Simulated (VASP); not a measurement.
# ZrSn2S3 (I4/mmm) in VASP: notebook

ZrSn2S3 is run at these levels: PBE; tasks: relaxation of cell and atoms, single point.

All numbers are computed with VASP 6.6.1; they aren't measurements. Logs are shortened: lines on timing, memory, paths and dates and some standing lists are left out, and cuts for length are marked.

## (1) The cell of the first run

Symmetry: I4/mmm, No. 139, tetragonal system. Conventional cell: a = 6.429 Å, b = 6.429 Å, c = 14.009 Å, α = 90.00°, β = 90.00°, γ = 90.00°. Within 5.7 Å of Zr (site symmetry 4/mmm) lie 14 S at 4.37 to 5.26 Å and 8 Sn at 4.75 Å. Sn (site symmetry -4m2) has 8 S at 3.33 to 4.75 Å and 4 Sn at 4.55 Å and 4 Zr at 4.75 Å within 4.8 Å. S (site symmetry 4mm) has 1 S at 2.64 Å and 4 Sn at 3.33 Å within 3.5 Å. S (site symmetry 4/mmm) has 2 S at 2.64 Å within 3.5 Å.

The cell was generated, and may not be a known phase.

## (2) Relaxation of cell and atoms, PBE

Contents of INCAR:

```
SYSTEM = ZrSn2S3
  ALGO = Normal
  EDIFF = 1E-6
  EDIFFG = -0.04
  ENCUT = 600
  GGA = PE
  IBRION = 2
  ISIF = 3
  ISMEAR = 0
  LASPH = .TRUE.
  LCHARG = .FALSE.
  LREAL = .FALSE.
  LWAVE = .FALSE.
  NELM = 100
  NSW = 90
  PREC = Accurate
  SIGMA = 0.1
```

Contents of KPOINTS:

```
k-points
0
G
  4 4 4
  0 0 0
```

Contents of POSCAR:

```
ZrSn2S3
1.0
   -3.2145101700      3.2145101700      7.0042789800
    3.2145101700     -3.2145101700      7.0042789800
    3.2145101700      3.2145101700     -7.0042789800
Zr Sn S
1 2 3
Direct
    0.5000000000      0.5000000000      0.0000000000
    0.7500000000      0.2500000000      0.5000000000
    0.2500000000      0.7500000000      0.5000000000
    0.1884008200      0.1884008200      0.0000000000
    0.8115991800      0.8115991800      0.0000000000
    0.0000000000      0.0000000000      0.0000000000
```

Potentials or basis: VASP PAW PBE potentials, release 64 (Zr_sv, Sn_d, S).

Started as:

```
cat potpaw_PBE.64/Zr_sv/POTCAR potpaw_PBE.64/Sn_d/POTCAR potpaw_PBE.64/S/POTCAR > POTCAR
mpirun -np 1 vasp_std > vasp.out
```

OUTCAR:

```text
SYSTEM = ZrSn2S3
   EDIFF = 1E-6
   EDIFFG = -0.04
   ENCUT = 600
   GGA = PE
   IBRION = 2
   ISIF = 3
   ISMEAR = 0
   LASPH = .TRUE.
   LREAL = .FALSE.
   NELM = 100
   NSW = 90
   PREC = Accurate

 ion  position               nearest neighbor table
   1  0.500  0.500  0.000-
   2  0.750  0.250  0.500-
   3  0.250  0.750  0.500-
   4  0.188  0.188  0.000-   6 2.64
   5  0.812  0.812  0.000-   6 2.64
   6  0.000  0.000  0.000-   4 2.64   5 2.64

  LATTYP: Found a body centered tetragonal cell.
 ALAT       =     6.4290203400
 C/A-ratio  =     2.1789568580

  Lattice vectors:

 A1 = (  -3.2145101700,   3.2145101700,   7.0042789800)
 A2 = (   3.2145101700,  -3.2145101700,   7.0042789800)
 A3 = (   3.2145101700,   3.2145101700,  -7.0042789800)

Analysis of symmetry for initial positions (statically):
=====================================================================
 Subroutine PRICEL returns:
 Original cell was already a primitive cell.

 Routine SETGRP: Setting up the symmetry group for a
 body centered tetragonal supercell.

 Subroutine GETGRP returns: Found 16 space group operations
 (whereof 16 operations were pure point group operations)
 out of a pool of 16 trial point group operations.

The static configuration has the point symmetry D_4h.

Analysis of symmetry for dynamics (positions and initial velocities):
=====================================================================
 Subroutine PRICEL returns:
 Original cell was already a primitive cell.

 Routine SETGRP: Setting up the symmetry group for a
 body centered tetragonal supercell.

 Subroutine GETGRP returns: Found 16 space group operations
 (whereof 16 operations were pure point group operations)
 out of a pool of 16 trial point group operations.

The dynamic configuration has the point symmetry D_4h.

 Subroutine INISYM returns: Found 16 space group operations
 (whereof 16 operations are pure point group operations),
 and found     1 'primitive' translations

----------------------------------------------------------------------------------------

                                     Primitive cell

  volume of cell :     289.5030

  direct lattice vectors                    reciprocal lattice vectors
    -3.214510170  3.214510170  7.004278980     0.000000000  0.155544694  0.071384935
     3.214510170 -3.214510170  7.004278980     0.155544694  0.000000000  0.071384935
     3.214510170  3.214510170 -7.004278980     0.155544694  0.155544694  0.000000000

  length of vectors
     8.350214087  8.350214087  8.350214087     0.171143100  0.171143100  0.219973415

[... 98 lines left out ...]
  Fermi-wavevector in a.u.,A,eV,Ry     =   0.957929  1.810223 12.485077  0.917627
  Thomas-Fermi vector in A             =   2.086990
   LORBIT       =      0    0 simple, 1 ext, 2 COOP (PROOUT), +10 PAW based schemes
   GGA     = PE    functional components
   LHFCALC =     F    Hartree Fock is set to
   AEXX    =    0.0000 exact exchange contribution
   IVDW    =     0    specifies the selected vdW correction
   LEPSILON=     F    determine dielectric tensor
   LRPA    =     F    only Hartree local field effects (RPA)
 conjugate gradient relaxation of ions
 non-spin polarized calculation
 Gauss-broadening in eV      SIGMA  =   0.10
  energy-cutoff  :      600.00
  volume of cell :      289.50
 maximum number of plane-waves:      9694
 NGX is ok and might be reduce to    70

--------------------------------------- Ionic step        1  -------------------------------------------

 number of electron      58.0000001 magnetization

 Free energy of the ion-electron system (eV)
  ---------------------------------------------------
  ext. energy  EPLUGINS =         0.00000000
  ---------------------------------------------------
  free energy    TOTEN  =       -19.93625894 eV

  energy without entropy =      -19.85345750  energy(sigma->0) =      -19.89485822

------------------------ aborting loop because EDIFF is reached ----------------------------------------

  FORCE on cell =-STRESS in cart. coord.  units (eV):
  Direction    XX          YY          ZZ          XY          YZ          ZX
  --------------------------------------------------------------------------------------
  -------------------------------------------------------------------------------------
  Total      -13.7669529    -13.7669529    -11.8611336      0.0000000     -0.0000000      0.0000000
  in kB      -76.1895438    -76.1895438    -65.6422930      0.0000000     -0.0000000      0.0000000
  external PRESSURE =     -72.6737935 kB  Pullay stress =       0.0000000 kB
[... 27 lines left out ...]
--------------------------------------- Ionic step        2  -------------------------------------------

 number of electron      58.0000003 magnetization

 E-fermi :   3.4266     XC(G=0):  -8.3468

 val. band max:        3.4173739132   @ k =  -0.2500   0.2500   0.2500
 cond. band min:       3.4373467402   @ k =   0.5000   0.5000   0.5000
 fundamental gap:      0.0199728270
 Fermi energy:         3.4265717224

 k-point     1 :       0.0000    0.0000    0.0000
  band No.  band energies     occupation
      1     -47.4664      2.00000
      2     -25.4402      2.00000
      3     -25.4402      2.00000
      4     -25.3174      2.00000
      5     -18.1719      2.00000
      6     -18.1713      2.00000
[... 543 lines left out ...]
  FREE ENERGIE OF THE ION-ELECTRON SYSTEM (eV)
  ---------------------------------------------------
  free  energy   TOTEN  =       -24.9283801788 eV

  energy  without entropy=      -24.8859584672  energy(sigma->0) =      -24.90716932

[... ionic steps 4 to 12 ...]

--------------------------------------- Ionic step       13  -------------------------------------------

 number of electron      58.0000001 magnetization

------------------------ aborting loop because EDIFF is reached ----------------------------------------
[... 75 lines left out ...]
--------------------------------------- Ionic step       15  -------------------------------------------

 number of electron      58.0000002 magnetization

 Free energy of the ion-electron system (eV)
  ---------------------------------------------------
  ext. energy  EPLUGINS =         0.00000000
  ---------------------------------------------------
  free energy    TOTEN  =       -27.22064479 eV

  energy without entropy =      -27.19758410  energy(sigma->0) =      -27.20911444

 E-fermi :   6.2150     XC(G=0):  -9.5525

 val. band max:        6.1848929700   @ k =   0.2500   0.0000   0.0000
 cond. band min:       6.2760825250   @ k =   0.5000   0.2500   0.0000
 fundamental gap:      0.0911895550
 Fermi energy:         6.2150436972

 k-point     1 :       0.0000    0.0000    0.0000
  band No.  band energies     occupation
      1     -44.1110      2.00000
      2     -22.1829      2.00000
      3     -22.1290      2.00000
      4     -22.1290      2.00000
      5     -15.6017      2.00000
      6     -15.5740      2.00000
[... 503 lines left out ...]
  FREE ENERGIE OF THE ION-ELECTRON SYSTEM (eV)
  ---------------------------------------------------
  free  energy   TOTEN  =       -27.2206447862 eV

  energy  without entropy=      -27.1975841010  energy(sigma->0) =      -27.20911444

 reached required accuracy - stopping structural energy minimisation
```

OSZICAR:

```text
N       E                     dE             d eps       ncg     rms          rms(c)
DAV:   1     0.578245358433E+03    0.57825E+03   -0.27269E+04   884   0.181E+03
DAV:   2     0.635122587749E+02   -0.51473E+03   -0.50694E+03   924   0.447E+02
DAV:   3    -0.178724024493E+02   -0.81385E+02   -0.80071E+02  1132   0.174E+02
[... 188 lines left out ...]
DAV:   1    -0.272209464522E+02   -0.36040E-03   -0.10244E-02  1014   0.927E-01    0.133E-01
DAV:   2    -0.272207074915E+02    0.23896E-03   -0.75955E-04  1070   0.251E-01    0.521E-02
DAV:   3    -0.272206455061E+02    0.61985E-04   -0.20142E-04  1150   0.118E-01    0.157E-02
DAV:   4    -0.272206440717E+02    0.14344E-05   -0.33753E-05  1364   0.268E-02    0.921E-03
DAV:   5    -0.272206447862E+02   -0.71454E-06   -0.52509E-06   976   0.810E-03
  15 F= -.27220645E+02 E0= -.27209114E+02  d E =-.167649E-01
```

It took 41 min on 1 thread of Intel Xeon 6975P-C (Granite Rapids), shared host; peak memory 0.91 GiB.

What came out:

- Free energy: -27.2206 eV
- Relaxed volume: 25.94 Å³/atom
- Relaxed cell: a = 6.219 Å, b = 6.219 Å, c = 6.219 Å, α = 124.91°, β = 124.91°, γ = 81.68°
- Space group after relaxing (to 0.1 Å): I4/mmm (No. 139)
- Energy gained by relaxing: 1214.1 meV/atom
- Ionic steps: 15
- Pressure after relaxing: 0.0 GPa
- Largest force after relaxing: 0.037 eV/Å
- Band gap on the k mesh: zero (bands 29 and 30 overlap by 0.50 eV)

Forces on the atoms (eV/Å):
```
Zr   0.000  0.000  0.000
Sn   0.000  0.000  0.000
Sn   0.000  0.000  0.000
S    0.000  0.000 -0.037
S    0.000  0.000  0.037
S    0.000  0.000  0.000
```

The path:
| step | energy change (eV) | largest force (eV/Å) | pressure (GPa) | volume (Å³) |
| --- | --- | --- | --- | --- |
| 1 | 0.0000 | 0.0069 | -7.27 | 289.50 |
| 2 | -3.7726 | 0.5836 | -6.54 | 207.12 |
| 3 | -4.9921 | 1.2020 | -2.31 | 167.64 |
| 4 | -5.0466 | 1.4639 | 1.45 | 153.28 |
| 5 | -5.0667 | 1.3698 | -0.08 | 158.36 |
| 6 | -5.2044 | 0.5838 | 0.24 | 155.93 |
| 7 | -5.2248 | 0.2265 | 0.61 | 154.46 |
| 8 | -5.3710 | 0.3442 | 0.19 | 154.61 |
| 9 | -5.9790 | 0.6712 | -1.27 | 154.56 |
| 10 | -7.1966 | 0.5722 | 0.68 | 152.08 |
| 11 | -7.2382 | 0.2565 | 0.35 | 156.70 |
| 12 | -7.2676 | 0.1421 | 0.30 | 154.99 |
| 13 | -7.2767 | 0.1913 | -0.77 | 157.22 |
| 14 | -7.2843 | 0.0195 | -0.12 | 155.75 |
| 15 | -7.2844 | 0.0372 | -0.03 | 155.63 |

Final structure:
```yaml
crystal:
  lattice:
    - [-2.87575, 2.87575, 4.70467]
    - [2.87575, -2.87575, 4.70467]
    - [2.87575, 2.87575, -4.70467]
  atoms:
    - { symbol: Zr, position: [0.50000, 0.50000, 0.00000] }
    - { symbol: Sn, position: [0.75000, 0.25000, 0.50000] }
    - { symbol: Sn, position: [0.25000, 0.75000, 0.50000] }
    - { symbol: S, position: [0.24134, 0.24134, 0.00000] }
    - { symbol: S, position: [0.75866, 0.75866, 0.00000] }
    - { symbol: S, position: [0.00000, 0.00000, 0.00000] }
```

Caveat: the volume moved by over 15 % at a fixed basis, so the end points are rough; spin-orbit coupling is left out, which moves the levels of the heavy elements.

## (3) Single point, PBE, collinear spin

This run uses another cell than the first one, of 25.90 Å³/atom.

Contents of INCAR:

```
SYSTEM = ZrSn2S3
  ALGO = Normal
  EDIFF = 1E-6
  ENCUT = 520
  GGA = PE
  ISIF = 2
  ISMEAR = 0
  ISPIN = 2
  LASPH = .True.
  LCHARG = .True.
  LELF = .True.
  LMAXMIX = 4
  LORBIT = 11
  LREAL = .False.
  LVHAR = .True.
  LWAVE = .False.
  MAGMOM = 1 0 0 0 0 0
  NBANDS = 42
  NELM = 150
  PREC = Accurate
  SIGMA = 0.1
```

Contents of KPOINTS:

```
k-points
0
Gamma
  4 4 4
  0 0 0
```

Contents of POSCAR:

```
ZrSn2S3
1.0
   -2.8752601956      2.8752601956      4.7001912877
    2.8752601956     -2.8752601956      4.7001912877
    2.8752601956      2.8752601956     -4.7001912877
Zr Sn S
1 2 3
Direct
    0.5000000000      0.5000000000      0.0000000000
    0.7500000000      0.2500000000      0.5000000000
    0.2500000000      0.7500000000      0.5000000000
    0.2410916907      0.2410916907      0.0000000000
    0.7589083093      0.7589083093      0.0000000000
    0.0000000000      0.0000000000      0.0000000000
```

Potentials or basis: VASP PAW PBE potentials, release 64 (Zr_sv, Sn_d, S).

Started as:

```
cat potpaw_PBE.64/Zr_sv/POTCAR potpaw_PBE.64/Sn_d/POTCAR potpaw_PBE.64/S/POTCAR > POTCAR
mpirun -np 1 vasp_std > vasp.out
```

Wall time 2.9 min (1 thread of Intel Xeon 6975P-C (Granite Rapids), shared host); peak memory 0.46 GiB.

It converged, with:

- Free energy: -27.2160 eV
- Pressure: 0.0 GPa
- Band gap on the k mesh: zero (filled and empty bands overlap)
- Net moment: 0.00 μB per cell
- Valence electrons inside the program's atomic spheres: Zr 9.68; Sn 12.08; S 3.69, 3.54 (each value once)

Levels at points of the mesh, in eV from the Fermi level:
Spin up:
```
           k point  band 25  band 26  band 27  band 28  band 29  band 30  band 31  band 32  band 33  band 34
(0.00, 0.00, 0.00)    -3.95    -2.29    -2.29    -1.55     0.07     0.82     0.83     0.83     0.83     2.47
(0.50, 0.00, 0.00)    -2.56    -2.46    -2.24    -0.48    -0.43     0.24     0.62     0.65     0.89     1.03
(0.50, 0.50, 0.00)    -2.39    -1.44    -1.11    -0.98    -0.96    -0.23     0.09     0.16     0.74     0.96
(0.50, 0.50, 0.50)    -4.23    -2.16    -1.99    -1.99     0.25     0.25     0.38     0.63     1.65     2.43
```
Spin down:
| k point | band 25 | band 26 | band 27 | band 28 | band 29 | band 30 | band 31 | band 32 | band 33 | band 34 |
| --- | --- | --- | --- | --- | --- | --- | --- | --- | --- | --- |
| (0.00, 0.00, 0.00) | -3.95 | -2.29 | -2.29 | -1.55 | 0.07 | 0.82 | 0.83 | 0.83 | 0.83 | 2.47 |
| (0.50, 0.00, 0.00) | -2.56 | -2.46 | -2.24 | -0.48 | -0.43 | 0.24 | 0.62 | 0.65 | 0.89 | 1.03 |
| (0.50, 0.50, 0.00) | -2.39 | -1.44 | -1.11 | -0.98 | -0.96 | -0.23 | 0.09 | 0.16 | 0.74 | 0.96 |
| (0.50, 0.50, 0.50) | -4.23 | -2.16 | -1.99 | -1.99 | 0.25 | 0.25 | 0.38 | 0.63 | 1.65 | 2.43 |

Caveat: spin-orbit coupling is left out, which moves the levels of the heavy elements.

The gap in the log of VASP goes by the Fermi energy; the results here count the filled bands.